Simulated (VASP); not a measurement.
# Li (Im-3m) in VASP: single point with PBEsol

Aim: the single point of Li with PBEsol.

Program: VASP 6.6.1. These are calculated values, not measurements. Logs are shortened: lines on timing, memory, paths and dates and some standing lists are left out, and cuts for length are marked.

## 1. The cell of the first run

The structure is cubic, space group Im-3m (No. 229). Conventional cell: a = 3.433 Å, b = 3.433 Å, c = 3.433 Å, α = 90.00°, β = 90.00°, γ = 90.00°. Li (site symmetry m-3m) has 14 Li at 2.97 to 3.43 Å within 3.9 Å.

## 2. Single point, PBEsol

Input file INCAR:

```
SYSTEM = Li
PREC = Accurate
ENCUT = 750
EDIFF = 1E-6
ISMEAR = 0
SIGMA = 0.1
LREAL = .FALSE.
LASPH = .TRUE.
NELM = 120
ALGO = Normal
ISIF = 2
LWAVE = .FALSE.
LCHARG = .FALSE.
GGA = PS
NBANDS = 8
GGA_COMPAT = .FALSE.
```

Input file KPOINTS:

```
regular mesh
0
G
  26 26 26
  0 0 0
```

Input file POSCAR:

```
Li
1.0
   -1.7166157219      1.7166157219      1.7166157219
    1.7166157219     -1.7166157219      1.7166157219
    1.7166157219      1.7166157219     -1.7166157219
Li
1
Direct
    0.0000000000      0.0000000000      0.0000000000
```

Potentials or basis: VASP PAW PBE potentials, release 64 (Li_sv).

Command:

```
> cat potpaw_PBE.64/Li_sv/POTCAR > POTCAR
> mpirun -np 1 vasp_std > vasp.out
```

OUTCAR:

```text
SYSTEM = Li
   PREC = Accurate
   ENCUT = 750
   EDIFF = 1E-6
   ISMEAR = 0
   LREAL = .FALSE.
   LASPH = .TRUE.
   NELM = 120
   ISIF = 2
   GGA = PS

 ion  position               nearest neighbor table
   1  0.000  0.000  0.000-

  LATTYP: Found a body centered cubic cell.
 ALAT       =     3.4332314438

  Lattice vectors:

 A1 = (  -1.7166157219,   1.7166157219,   1.7166157219)
 A2 = (   1.7166157219,  -1.7166157219,   1.7166157219)
 A3 = (   1.7166157219,   1.7166157219,  -1.7166157219)

Analysis of symmetry for initial positions (statically):
=====================================================================
 Subroutine PRICEL returns:
 Original cell was already a primitive cell.

 Routine SETGRP: Setting up the symmetry group for a
 body centered cubic supercell.

 Subroutine GETGRP returns: Found 48 space group operations
 (whereof 48 operations were pure point group operations)
 out of a pool of 48 trial point group operations.

The static configuration has the point symmetry O_h .

Analysis of symmetry for dynamics (positions and initial velocities):
=====================================================================
 Subroutine PRICEL returns:
 Original cell was already a primitive cell.

 Routine SETGRP: Setting up the symmetry group for a
 body centered cubic supercell.

 Subroutine GETGRP returns: Found 48 space group operations
 (whereof 48 operations were pure point group operations)
 out of a pool of 48 trial point group operations.

The dynamic configuration has the point symmetry O_h .

 Subroutine INISYM returns: Found 48 space group operations
 (whereof 48 operations are pure point group operations),
 and found     1 'primitive' translations

----------------------------------------------------------------------------------------

                                     Primitive cell

  volume of cell :      20.2339

  direct lattice vectors                    reciprocal lattice vectors
    -1.716615722  1.716615722  1.716615722     0.000000000  0.291270780  0.291270780
     1.716615722 -1.716615722  1.716615722     0.291270780  0.000000000  0.291270780
     1.716615722  1.716615722 -1.716615722     0.291270780  0.291270780  0.000000000

  length of vectors
     2.973265647  2.973265647  2.973265647     0.411919087  0.411919087  0.411919087

  position of ions in fractional coordinates (direct lattice)
     0.000000000  0.000000000  0.000000000

  ion indices of the primitive-cell ions
   primitive index   ion index
                 1           1

----------------------------------------------------------------------------------------

 KPOINTS: regular mesh

Automatic generation of k-mesh.
 Grid dimensions read from file:
 generate k-points for:   26   26   26

 Generating k-lattice:

  Cartesian coordinates                     Fractional coordinates (reciprocal lattice)
     0.000000000  0.011202722  0.011202722     0.038461538  0.000000000  0.000000000
     0.011202722  0.000000000  0.011202722     0.000000000  0.038461538  0.000000000
     0.011202722  0.011202722  0.000000000     0.000000000  0.000000000  0.038461538

  Length of vectors
     0.015843042  0.015843042  0.015843042

  Shift w.r.t. Gamma in fractional coordinates (k-lattice)
     0.000000000  0.000000000  0.000000000

 Subroutine IBZKPT returns following result:
 ===========================================

 Found    511 irreducible k-points:

 Following reciprocal coordinates:
            Coordinates               Weight
  0.000000  0.000000  0.000000      1.000000
  0.038462  0.000000  0.000000     12.000000
  0.076923  0.000000  0.000000     12.000000
  0.115385  0.000000  0.000000     12.000000
  0.153846  0.000000  0.000000     12.000000
  0.192308  0.000000  0.000000     12.000000
[... 16 lines left out ...]
  0.346154  0.038462  0.000000     48.000000
  0.384615  0.038462  0.000000     48.000000
 [... further k-points ...]
   k-points           NKPTS =    511   k-points in BZ     NKDIM =    511   number of bands    NBANDS=      8
   number of dos      NEDOS =    301   number of ions     NIONS =      1
   total plane-waves  NPLWV =  21952
   dimension x,y,z NGX =    28 NGY =   28 NGZ =   28
   dimension x,y,z NGXF=    56 NGYF=   56 NGZF=   56
   ions per type =               1
   NGX,Y,Z   is equivalent  to a cutoff of  15.66, 15.66, 15.66 a.u.
   NGXF,Y,Z  is equivalent  to a cutoff of  31.31, 31.31, 31.31 a.u.
 SYSTEM =  Li
   PREC   = accura    normal or accurate (medium, high low for compatibility)
   ISTART =      0    job   : 0-new  1-cont  2-samecut
   ICHARG =      2    charge: 1-file 2-atom 10-const
   ISPIN  =      1    spin polarized calculation?
   LNONCOLLINEAR =      F non collinear calculations
   LSORBIT =      F    spin-orbit coupling
   LASPH  =      T    aspherical Exc in radial PAW
   ENCUT  =  750.0 eV  55.12 Ry    7.42 a.u.   6.64  6.64  6.64*2*pi/ulx,y,z
   NELM   =    120;   NELMIN=  2; NELMDL= -5     # of ELM steps
   EDIFF  = 0.1E-05   stopping-criterion for ELM
   LREAL  =      F    real-space projection
   EDIFFG = 0.1E-04   stopping-criterion for IOM
   NSW    =      0    number of steps for IOM
   IBRION =     -1    ionic relax: 0-MD 1-quasi-New 2-CG
   NFREE  =      0    steps in history (QN), initial steepest desc. (CG)
   ISIF   =      2    stress and relaxation
   ISYM   =      2    0-nonsym 1-usesym 2-fastsym
   POTIM  = 0.5000    time-step for ionic-motion
   TEBEG  =    0.0;   TEEND  =   0.0 temperature during run
   PSTRESS=    0.0 pullay stress
   NELECT =       3.0000    total number of electrons
   NUPDOWN=      -1.0000    fix difference up-down
   EMIN   =  10.00;   EMAX   =-10.00  energy-range for DOS
   EFERMI =   0.00;   METHOD = LEGACY
   ISMEAR =     0;   SIGMA  =   0.10  broadening in eV -4-tet -1-fermi 0-gaus
   EFERMI_NEDOS =   21; number of points for ismear=-14 and -15
   IALGO  =     38    algorithm
   IMIX   =      4    mixing-type and parameters
     AMIX     =   0.40;   BMIX     =  1.00
     AMIX_MAG =   1.60;   BMIX_MAG =  1.00
  volume/ion in A,a.u.               =      20.23       136.54
  Fermi-wavevector in a.u.,A,eV,Ry     =   0.866474  1.637398 10.214942  0.750777
  Thomas-Fermi vector in A             =   1.984868
   LORBIT       =      0    0 simple, 1 ext, 2 COOP (PROOUT), +10 PAW based schemes
   GGA     = PS    functional components
   LHFCALC =     F    Hartree Fock is set to
   AEXX    =    0.0000 exact exchange contribution
   IVDW    =     0    specifies the selected vdW correction
   LEPSILON=     F    determine dielectric tensor
   LRPA    =     F    only Hartree local field effects (RPA)
 non-spin polarized calculation
 Gauss-broadening in eV      SIGMA  =   0.10
  energy-cutoff  :      750.00
  volume of cell :       20.23
 maximum number of plane-waves:       962
   NGX = 13   NGY = 13   NGZ = 13

 number of electron       3.0000004 magnetization

 Free energy of the ion-electron system (eV)
  ---------------------------------------------------
  ext. energy  EPLUGINS =         0.00000000
  ---------------------------------------------------
  free energy    TOTEN  =        -1.96834938 eV

  energy without entropy =       -1.96622232  energy(sigma->0) =       -1.96728585

 E-fermi :   0.6463     XC(G=0):  -7.0222

 val. band max:        0.6440812987   @ k =  -0.3462   0.4231   0.1538
 cond. band min:       0.6521045849   @ k =  -0.3846   0.4615   0.0769
 fundamental gap:      0.0080232862
 Fermi energy:         0.6463159173

 k-point     1 :       0.0000    0.0000    0.0000
  band No.  band energies     occupation
      1     -45.2688      2.00000
      2      -2.9383      2.00000
      3      15.2811      0.00000
      4      15.2811      0.00000
      5      15.2811      0.00000
      6      20.0096      0.00000
      7      20.0096      0.00000
      8      20.0096      0.00000

 k-point     2 :       0.0385    0.0000    0.0000
  band No.  band energies     occupation
      1     -45.2685      2.00000
      2      -2.9103      2.00000
      3      15.0914      0.00000
      4      15.1262      0.00000
      5      15.2311      0.00000
      6      19.4509      0.00000
      7      19.5233      0.00000
      8      20.2376      0.00000

 k-point     3 :       0.0769    0.0000    0.0000
  band No.  band energies     occupation
      1     -45.2676      2.00000
      2      -2.8260      2.00000
      3      14.5086      0.00000
      4      14.7329      0.00000
      5      15.0836      0.00000
      6      18.5468      0.00000
      7      18.7476      0.00000
      8      20.1240      0.00000

 k-point     4 :       0.1154    0.0000    0.0000
  band No.  band energies     occupation
      1     -45.2661      2.00000
      2      -2.6855      2.00000
      3      13.5709      0.00000
      4      14.2247      0.00000
      5      14.8485      0.00000
      6      17.9457      0.00000
      7      17.9893      0.00000
      8      19.8925      0.00000

 k-point     5 :       0.1538    0.0000    0.0000
  band No.  band energies     occupation
      1     -45.2643      2.00000
      2      -2.4889      2.00000
      3      12.4176      0.00000
      4      13.6870      0.00000
      5      14.5472      0.00000
      6      17.2896      0.00000
      7      17.6098      0.00000
      8      19.8362      0.00000

 k-point     6 :       0.1923    0.0000    0.0000
  band No.  band energies     occupation
      1     -45.2621      2.00000
      2      -2.2363      2.00000
      3      11.1834      0.00000
      4      13.1652      0.00000
      5      14.2087      0.00000
      6      16.6584      0.00000
      7      17.4397      0.00000
      8      19.9356      0.00000

 k-point     7 :       0.2308    0.0000    0.0000
  band No.  band energies     occupation
      1     -45.2597      2.00000
      2      -1.9279      2.00000
      3       9.9464      0.00000
      4      12.6829      0.00000
      5      13.8618      0.00000
      6      16.0990      0.00000
      7      17.3739      0.00000
      8      20.1669      0.00000

 k-point     8 :       0.2692    0.0000    0.0000
  band No.  band energies     occupation
      1     -45.2572      2.00000
      2      -1.5652      2.00000
      3       8.7469      0.00000
      4      12.2526      0.00000
      5      13.5298      0.00000
      6      15.6130      0.00000
      7      17.3794      0.00000
      8      20.5087      0.00000

 k-point     9 :       0.3077    0.0000    0.0000
  band No.  band energies     occupation
      1     -45.2547      2.00000
      2      -1.1511      2.00000
      3       7.6077      0.00000
      4      11.8816      0.00000
      5      13.2296      0.00000
      6      15.2012      0.00000
      7      17.4344      0.00000
      8      20.9426      0.00000

 k-point    10 :       0.3462    0.0000    0.0000
  band No.  band energies     occupation
      1     -45.2525      2.00000
      2      -0.6917      2.00000
      3       6.5461      0.00000
      4      11.5742      0.00000
      5      12.9727      0.00000
      6      14.8638      0.00000
      7      17.5206      0.00000
      8      21.4506      0.00000
[... 78 lines left out ...]
 k-point    18 :       0.1538    0.0385    0.0000
  band No.  band energies     occupation
      1     -45.2630      2.00000
      2      -2.3485      2.00000
      3      11.8108      0.00000
      4      13.2669      0.00000
      5      14.1688      0.00000
      6      17.1960      0.00000
      7      17.4972      0.00000
      8      19.8880      0.00000

 k-point    19 :       0.1923    0.0385    0.0000
  band No.  band energies     occupation
      1     -45.2607      2.00000
      2      -2.0678      2.00000
      3      10.5702      0.00000
      4      12.7700      0.00000
      5      13.7875      0.00000
      6      16.6778      0.00000
      7      17.3976      0.00000
      8      20.0527      0.00000

 k-point    20 :       0.2308    0.0385    0.0000
  band No.  band energies     occupation
      1     -45.2583      2.00000
      2      -1.7319      2.00000
      3       9.3492      0.00000
      4      12.3199      0.00000
      5      13.4161      0.00000
      6      16.2091      0.00000
      7      17.3810      0.00000
      8      20.3357      0.00000

 k-point    21 :       0.2692    0.0385    0.0000
  band No.  band energies     occupation
      1     -45.2558      2.00000
      2      -1.3426      2.00000
      3       8.1780      0.00000
      4      11.9251      0.00000
      5      13.0748      0.00000
      6      15.7983      0.00000
      7      17.4232      0.00000
      8      20.7179      0.00000

 k-point    22 :       0.3077    0.0385    0.0000
  band No.  band energies     occupation
      1     -45.2535      2.00000
      2      -0.9043      2.00000
      3       7.0755      0.00000
      4      11.5908      0.00000
      5      12.7771      0.00000
      6      15.4508      0.00000
      7      17.5053      0.00000
      8      21.1819      0.00000

 k-point    23 :       0.3462    0.0385    0.0000
  band No.  band energies     occupation
      1     -45.2515      2.00000
      2      -0.4262      2.00000
      3       6.0592      0.00000
      4      11.3204      0.00000
      5      12.5315      0.00000
      6      15.1700      0.00000
      7      17.6087      0.00000
      8      21.7087      0.00000

 k-point    24 :       0.3846    0.0385    0.0000
  band No.  band energies     occupation
      1     -45.2498      2.00000
      2       0.0712      2.00000
      3       5.1548      0.00000
      4      11.1161      0.00000
      5      12.3435      0.00000
      6      14.9579      0.00000
      7      17.7137      0.00000
      8      22.2708      0.00000

 [... further k-points ...]

------------------------ aborting loop because EDIFF is reached ----------------------------------------

  FORCE on cell =-STRESS in cart. coord.  units (eV):
  Direction    XX          YY          ZZ          XY          YZ          ZX
  --------------------------------------------------------------------------------------
  -------------------------------------------------------------------------------------
  Total       -0.0137034     -0.0137034     -0.0137034     -0.0000000      0.0000000     -0.0000000
  in kB       -1.0850739     -1.0850739     -1.0850739     -0.0000000      0.0000000     -0.0000000
  external PRESSURE =      -1.0850739 kB  Pullay stress =       0.0000000 kB

 VOLUME and BASIS-vectors are now :
 -----------------------------------------------------------------------------
  energy-cutoff  :      750.00
  volume of cell :       20.23
      direct lattice vectors                 reciprocal lattice vectors
    -1.716615722  1.716615722  1.716615722     0.000000000  0.291270780  0.291270780
     1.716615722 -1.716615722  1.716615722     0.291270780  0.000000000  0.291270780
     1.716615722  1.716615722 -1.716615722     0.291270780  0.291270780  0.000000000

 POSITION                                       TOTAL-FORCE (eV/Angst)
 -----------------------------------------------------------------------------------
      0.00000      0.00000      0.00000        -0.000000      0.000000      0.000000
 -----------------------------------------------------------------------------------
    total drift:                               -0.000000     -0.000000     -0.000000

  FREE ENERGIE OF THE ION-ELECTRON SYSTEM (eV)
  ---------------------------------------------------
  free  energy   TOTEN  =        -1.9683493820 eV

  energy  without entropy=       -1.9662223191  energy(sigma->0) =       -1.96728585
```

It took 77 s on 1 thread of Intel Xeon 8481C, shared host; peak memory 0.23 GiB.

What came out:

```yaml
Free_energy: -1.9683 eV
Pressure: -0.1 GPa
Band_gap_on_the_k_mesh: zero (an odd number of electrons rules out a gap without spin polarisation)
```

Caveat: the PAW data sets were made with another functional, which shifts forces and pressure a little.
